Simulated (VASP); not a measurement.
# SnO (Pmn2_1) in VASP: single point with PBEsol

Aim: the single point of SnO with PBEsol.

Everything below comes from runs of VASP 6.6.1. Logs are shortened: lines on timing, memory, paths and dates and some standing lists are left out, and cuts for length are marked.

### Step 1. The cell of the first run

Symmetry: Pmn2_1, No. 31, orthorhombic system. The conventional cell has a = 3.355 Å, b = 5.674 Å, c = 4.222 Å, α = 90.00°, β = 90.00°, γ = 90.00°. Within 2.8 Å of Sn (site symmetry m) lie 3 O at 2.15 to 2.16 Å. Within 2.8 Å of O (site symmetry m) lie 3 Sn at 2.15 to 2.16 Å.

### Step 2. Single point, PBEsol

The input, INCAR:

```
ALGO = Normal
EDIFF = 1E-6
ENCUT = 1340
GGA = PS
GGA_COMPAT = F
ISIF = 2
ISMEAR = 0
LASPH = T
LCHARG = F
LREAL = F
LWAVE = F
NBANDS = 28
NELM = 120
PREC = Accurate
SIGMA = 0.01
```

The input, KPOINTS:

```
k-points
0
Gamma
  6 4 4
```

The input, POSCAR:

```
SnO
1.0
    3.3550000000      0.0000000000      0.0000000000
    0.0000000000      5.6741000000      0.0000000000
    0.0000000000      0.0000000000      4.2219700000
Sn O
2 2
Direct
    0.0000000000      0.2319100000      0.5131400000
    0.5000000000      0.7680900000      0.0131400000
    0.0000000000      0.8912500000      0.7368600000
    0.5000000000      0.1087500000      0.2368600000
```

Potentials or basis: VASP PAW PBE potentials, release 64 (Sn_d, O_h).

Launch:

```console
cat potpaw_PBE.64/Sn_d/POTCAR potpaw_PBE.64/O_h/POTCAR > POTCAR
mpirun -np 1 vasp_std > vasp.out
```

OUTCAR:

```text
EDIFF = 1E-6
   ENCUT = 1340
   GGA = PS
   ISIF = 2
   ISMEAR = 0
   LASPH = T
   LREAL = F
   NELM = 120
   PREC = Accurate

 ion  position               nearest neighbor table
   1  0.000  0.232  0.513-   3 2.15   4 2.16   4 2.16
   2  0.500  0.768  0.013-   4 2.15   3 2.16   3 2.16
   3  0.000  0.891  0.737-   1 2.15   2 2.16   2 2.16
   4  0.500  0.109  0.237-   2 2.15   1 2.16   1 2.16

  LATTYP: Found a simple orthorhombic cell.
 ALAT       =     3.3550000000
 B/A-ratio  =     1.2584113264
 C/A-ratio  =     1.6912369598

  Lattice vectors:

 A1 = (  -3.3550000000,   0.0000000000,   0.0000000000)
 A2 = (   0.0000000000,   0.0000000000,   4.2219700000)
 A3 = (   0.0000000000,   5.6741000000,   0.0000000000)

Analysis of symmetry for initial positions (statically):
=====================================================================
 Subroutine PRICEL returns:
 Original cell was already a primitive cell.

 Routine SETGRP: Setting up the symmetry group for a
 simple orthorhombic supercell.

 Subroutine GETGRP returns: Found  4 space group operations
 (whereof  2 operations were pure point group operations)
 out of a pool of  8 trial point group operations.

The static configuration has the point symmetry C_1h.
 The point group associated with its full space group is C_2v.

Analysis of symmetry for dynamics (positions and initial velocities):
=====================================================================
 Subroutine PRICEL returns:
 Original cell was already a primitive cell.

 Routine SETGRP: Setting up the symmetry group for a
 simple orthorhombic supercell.

 Subroutine GETGRP returns: Found  4 space group operations
 (whereof  2 operations were pure point group operations)
 out of a pool of  8 trial point group operations.

The dynamic configuration has the point symmetry C_1h.
 The point group associated with its full space group is C_2v.

 Subroutine INISYM returns: Found  4 space group operations
 (whereof  2 operations are pure point group operations),
 and found     1 'primitive' translations

----------------------------------------------------------------------------------------

                                     Primitive cell

  volume of cell :      80.3720

  direct lattice vectors                    reciprocal lattice vectors
     3.355000000  0.000000000  0.000000000     0.298062593  0.000000000  0.000000000
     0.000000000  5.674100000  0.000000000     0.000000000  0.176239404  0.000000000
     0.000000000  0.000000000  4.221970000     0.000000000  0.000000000  0.236856254

  length of vectors
     3.355000000  5.674100000  4.221970000     0.298062593  0.176239404  0.236856254

  position of ions in fractional coordinates (direct lattice)
     0.000000000  0.231910000  0.513140000
     0.500000000  0.768090000  0.013140000
     0.000000000  0.891250000  0.736860000
     0.500000000  0.108750000  0.236860000

  ion indices of the primitive-cell ions
   primitive index   ion index
                 1           1
                 2           2
                 3           3
                 4           4

----------------------------------------------------------------------------------------

 KPOINTS: k-points

Automatic generation of k-mesh.
 Grid dimensions read from file:
 generate k-points for:    6    4    4

 Generating k-lattice:

  Cartesian coordinates                     Fractional coordinates (reciprocal lattice)
     0.049677099  0.000000000  0.000000000     0.166666667  0.000000000  0.000000000
     0.000000000  0.044059851  0.000000000     0.000000000  0.250000000  0.000000000
     0.000000000  0.000000000  0.059214064     0.000000000  0.000000000  0.250000000

  Length of vectors
     0.049677099  0.044059851  0.059214064

  Shift w.r.t. Gamma in fractional coordinates (k-lattice)
     0.000000000  0.000000000  0.000000000

 Subroutine IBZKPT returns following result:
 ===========================================

 Found     36 irreducible k-points:

 Following reciprocal coordinates:
            Coordinates               Weight
  0.000000  0.000000  0.000000      1.000000
  0.166667  0.000000  0.000000      2.000000
  0.333333  0.000000  0.000000      2.000000
  0.500000  0.000000  0.000000      1.000000
  0.000000  0.250000  0.000000      2.000000
  0.166667  0.250000  0.000000      4.000000
[... 16 lines left out ...]
  0.333333  0.500000  0.250000      4.000000
  0.500000  0.500000  0.250000      2.000000
 [... further k-points ...]
   k-points           NKPTS =     36   k-points in BZ     NKDIM =     36   number of bands    NBANDS=     28
   number of dos      NEDOS =    301   number of ions     NIONS =      4
   total plane-waves  NPLWV = 140000
   dimension x,y,z NGX =    40 NGY =   70 NGZ =   50
   dimension x,y,z NGXF=    80 NGYF=  140 NGZF=  100
   ions per type =               2   2
   NGX,Y,Z   is equivalent  to a cutoff of  19.82, 20.51, 19.69 a.u.
   NGXF,Y,Z  is equivalent  to a cutoff of  39.64, 41.02, 39.38 a.u.
 SYSTEM =  unknown system
   PREC   = accura    normal or accurate (medium, high low for compatibility)
   ISTART =      0    job   : 0-new  1-cont  2-samecut
   ICHARG =      2    charge: 1-file 2-atom 10-const
   ISPIN  =      1    spin polarized calculation?
   LNONCOLLINEAR =      F non collinear calculations
   LSORBIT =      F    spin-orbit coupling
   LASPH  =      T    aspherical Exc in radial PAW
   ENCUT  = 1340.0 eV  98.49 Ry    9.92 a.u.  10.01 16.94 12.60*2*pi/ulx,y,z
   NELM   =    120;   NELMIN=  2; NELMDL= -5     # of ELM steps
   EDIFF  = 0.1E-05   stopping-criterion for ELM
   LREAL  =      F    real-space projection
   EDIFFG = 0.1E-04   stopping-criterion for IOM
   NSW    =      0    number of steps for IOM
   IBRION =     -1    ionic relax: 0-MD 1-quasi-New 2-CG
   NFREE  =      0    steps in history (QN), initial steepest desc. (CG)
   ISIF   =      2    stress and relaxation
   ISYM   =      2    0-nonsym 1-usesym 2-fastsym
   POTIM  = 0.5000    time-step for ionic-motion
   TEBEG  =    0.0;   TEEND  =   0.0 temperature during run
   PSTRESS=    0.0 pullay stress
   NELECT =      40.0000    total number of electrons
   NUPDOWN=      -1.0000    fix difference up-down
   EMIN   =  10.00;   EMAX   =-10.00  energy-range for DOS
   EFERMI =   0.00;   METHOD = LEGACY
   ISMEAR =     0;   SIGMA  =   0.01  broadening in eV -4-tet -1-fermi 0-gaus
   EFERMI_NEDOS =   21; number of points for ismear=-14 and -15
   IALGO  =     38    algorithm
   IMIX   =      4    mixing-type and parameters
     AMIX     =   0.40;   BMIX     =  1.00
     AMIX_MAG =   1.60;   BMIX_MAG =  1.00
  volume/ion in A,a.u.               =      20.09       135.59
  Fermi-wavevector in a.u.,A,eV,Ry     =   1.297358  2.451652 22.900491  1.683139
  Thomas-Fermi vector in A             =   2.428756
   LORBIT       =      0    0 simple, 1 ext, 2 COOP (PROOUT), +10 PAW based schemes
   GGA     = PS    functional components
   LHFCALC =     F    Hartree Fock is set to
   AEXX    =    0.0000 exact exchange contribution
   IVDW    =     0    specifies the selected vdW correction
   LEPSILON=     F    determine dielectric tensor
   LRPA    =     F    only Hartree local field effects (RPA)
 non-spin polarized calculation
 Gauss-broadening in eV      SIGMA  =   0.01
  energy-cutoff  :     1340.00
  volume of cell :       80.37
 maximum number of plane-waves:      8988
   NGX = 21   NGY = 33   NGZ = 25

 number of electron      40.0000002 magnetization

 Free energy of the ion-electron system (eV)
  ---------------------------------------------------
  ext. energy  EPLUGINS =         0.00000000
  ---------------------------------------------------
  free energy    TOTEN  =       -23.81341130 eV

  energy without entropy =      -23.81341130  energy(sigma->0) =      -23.81341130

 E-fermi :   4.9458     XC(G=0):  -9.7669

 val. band max:        4.8981609960   @ k =   0.0000   0.0000   0.0000
 cond. band min:       6.4786310927   @ k =   0.3333   0.5000   0.0000
 fundamental gap:      1.5804700967
 Fermi energy:         4.9457702825

 k-point     1 :       0.0000    0.0000    0.0000
  band No.  band energies     occupation
      1     -16.2238      2.00000
      2     -15.8972      2.00000
      3     -15.8135      2.00000
      4     -15.7871      2.00000
      5     -15.7596      2.00000
      6     -15.7285      2.00000
[... 20 lines left out ...]
     27      13.5484      0.00000
     28      14.1315      0.00000

 k-point     2 :       0.1667    0.0000    0.0000
  band No.  band energies     occupation
      1     -16.2133      2.00000
      2     -15.9029      2.00000
      3     -15.8274      2.00000
      4     -15.7967      2.00000
      5     -15.7721      2.00000
      6     -15.7295      2.00000
[... 20 lines left out ...]
     27      13.4846      0.00000
     28      14.3021      0.00000

 k-point     3 :       0.3333    0.0000    0.0000
  band No.  band energies     occupation
      1     -16.2075      2.00000
      2     -16.0650      2.00000
      3     -15.7825      2.00000
      4     -15.7695      2.00000
      5     -15.7561      2.00000
      6     -15.7376      2.00000
[... 20 lines left out ...]
     27      12.9688      0.00000
     28      14.5511      0.00000

 k-point     4 :       0.5000    0.0000    0.0000
  band No.  band energies     occupation
      1     -16.1787      2.00000
      2     -16.1787      2.00000
      3     -15.7718      2.00000
      4     -15.7718      2.00000
      5     -15.7367      2.00000
      6     -15.7367      2.00000
[... 20 lines left out ...]
     27      14.1299      0.00000
     28      14.1299      0.00000

 k-point     5 :       0.0000    0.2500    0.0000
  band No.  band energies     occupation
      1     -16.2198      2.00000
      2     -15.8994      2.00000
      3     -15.8102      2.00000
      4     -15.7855      2.00000
      5     -15.7611      2.00000
      6     -15.7324      2.00000
[... 20 lines left out ...]
     27      13.8816      0.00000
     28      14.3320      0.00000

 k-point     6 :       0.1667    0.2500    0.0000
  band No.  band energies     occupation
      1     -16.2113      2.00000
      2     -15.9027      2.00000
      3     -15.8299      2.00000
      4     -15.7950      2.00000
      5     -15.7703      2.00000
      6     -15.7316      2.00000
[... 463 lines left out ...]
      5     -15.7707      2.00000
      6     -15.7627      2.00000
[... 20 lines left out ...]
     27      14.4576      0.00000
     28      14.8046      0.00000

 k-point    22 :       0.1667    0.5000    0.2500
  band No.  band energies     occupation
      1     -16.1803      2.00000
      2     -15.9724      2.00000
      3     -15.8178      2.00000
      4     -15.7914      2.00000
      5     -15.7713      2.00000
      6     -15.7497      2.00000
[... 20 lines left out ...]
     27      15.1052      0.00000
     28      15.2706      0.00000

 k-point    23 :       0.3333    0.5000    0.2500
  band No.  band energies     occupation
      1     -16.1984      2.00000
      2     -16.0984      2.00000
      3     -15.7852      2.00000
      4     -15.7850      2.00000
      5     -15.7446      2.00000
      6     -15.7376      2.00000
[... 20 lines left out ...]
     27      14.5759      0.00000
     28      14.6840      0.00000

 k-point    24 :       0.5000    0.5000    0.2500
  band No.  band energies     occupation
      1     -16.1914      2.00000
      2     -16.1914      2.00000
      3     -15.7820      2.00000
      4     -15.7820      2.00000
      5     -15.7271      2.00000
      6     -15.7271      2.00000
[... 20 lines left out ...]
     27      14.3967      0.00000
     28      14.3967      0.00000

 [... further k-points ...]

------------------------ aborting loop because EDIFF is reached ----------------------------------------

  FORCE on cell =-STRESS in cart. coord.  units (eV):
  Direction    XX          YY          ZZ          XY          YZ          ZX
  --------------------------------------------------------------------------------------
  -------------------------------------------------------------------------------------
  Total       -1.7870058     -1.3133218     -1.2803749      0.0000000      0.0000000      0.0000000
  in kB      -35.6231143    -26.1804488    -25.5236667      0.0000000      0.0000000      0.0000000
  external PRESSURE =     -29.1090766 kB  Pullay stress =       0.0000000 kB

 VOLUME and BASIS-vectors are now :
 -----------------------------------------------------------------------------
  energy-cutoff  :     1340.00
  volume of cell :       80.37
      direct lattice vectors                 reciprocal lattice vectors
     3.355000000  0.000000000  0.000000000     0.298062593  0.000000000  0.000000000
     0.000000000  5.674100000  0.000000000     0.000000000  0.176239404  0.000000000
     0.000000000  0.000000000  4.221970000     0.000000000  0.000000000  0.236856254

 POSITION                                       TOTAL-FORCE (eV/Angst)
 -----------------------------------------------------------------------------------
      0.00000      1.31588      2.16646         0.000000     -0.345931     -0.098159
      1.67750      4.35822      0.05548         0.000000      0.345931     -0.098159
      0.00000      5.05704      3.11100         0.000000      0.119671      0.098159
      1.67750      0.61706      1.00002         0.000000     -0.119671      0.098159
 -----------------------------------------------------------------------------------
    total drift:                               -0.000000      0.000000      0.000092

  FREE ENERGIE OF THE ION-ELECTRON SYSTEM (eV)
  ---------------------------------------------------
  free  energy   TOTEN  =       -23.8134112994 eV

  energy  without entropy=      -23.8134112994  energy(sigma->0) =      -23.81341130
```

It took 4.5 min on 1 thread of Intel Xeon Platinum 8259CL at 2.50GHz (Skylake/Cascade Lake), shared host; peak memory 0.54 GiB.

Results:

- Free energy: -23.8134 eV
- Pressure: -2.9 GPa
- Largest force: 0.360 eV/Å
- Band gap on the k mesh: 1.58 eV (least direct gap 2.33 eV)

Forces on the atoms (eV/Å):
```
Sn   0.000 -0.346 -0.098
Sn   0.000  0.346 -0.098
O    0.000  0.120  0.098
O    0.000 -0.120  0.098
```

Stress tensor (GPa, compression positive):
```
-3.56  0.00  0.00
 0.00 -2.62  0.00
 0.00  0.00 -2.55
```

Levels at points of the mesh, in eV from the valence-band top:
```csv
k point,band 16,band 17,band 18,band 19,band 20,band 21,band 22,band 23,band 24,band 25
"(0.00, 0.00, 0.00)",-3.83,-3.50,-2.64,-2.05,0.00,2.61,3.11,5.82,5.86,8.00
"(0.50, 0.00, 0.00)",-4.48,-2.58,-2.58,-1.25,-1.25,2.53,2.53,5.49,5.49,6.52
"(0.00, 0.50, 0.00)",-4.07,-3.80,-2.66,-1.59,-1.38,3.27,3.86,4.80,4.97,6.86
"(0.50, 0.50, 0.00)",-4.33,-2.65,-2.65,-0.91,-0.91,1.84,1.84,6.23,6.23,7.08
"(0.00, 0.00, 0.50)",-3.43,-3.20,-3.20,-1.66,-1.66,2.61,2.61,5.17,5.17,7.92
"(0.50, 0.00, 0.50)",-4.08,-3.16,-3.16,-1.08,-1.08,2.06,2.06,4.56,4.56,6.82
"(0.00, 0.50, 0.50)",-3.19,-2.93,-2.93,-1.51,-1.51,1.87,1.87,5.92,5.92,7.80
"(0.50, 0.50, 0.50)",-4.22,-3.43,-3.43,-0.43,-0.43,2.38,2.38,4.10,4.10,6.05
```

Caveat: the PAW data sets were made with another functional, which shifts forces and pressure a little; spin-orbit coupling is left out, which moves the levels of the heavy elements.
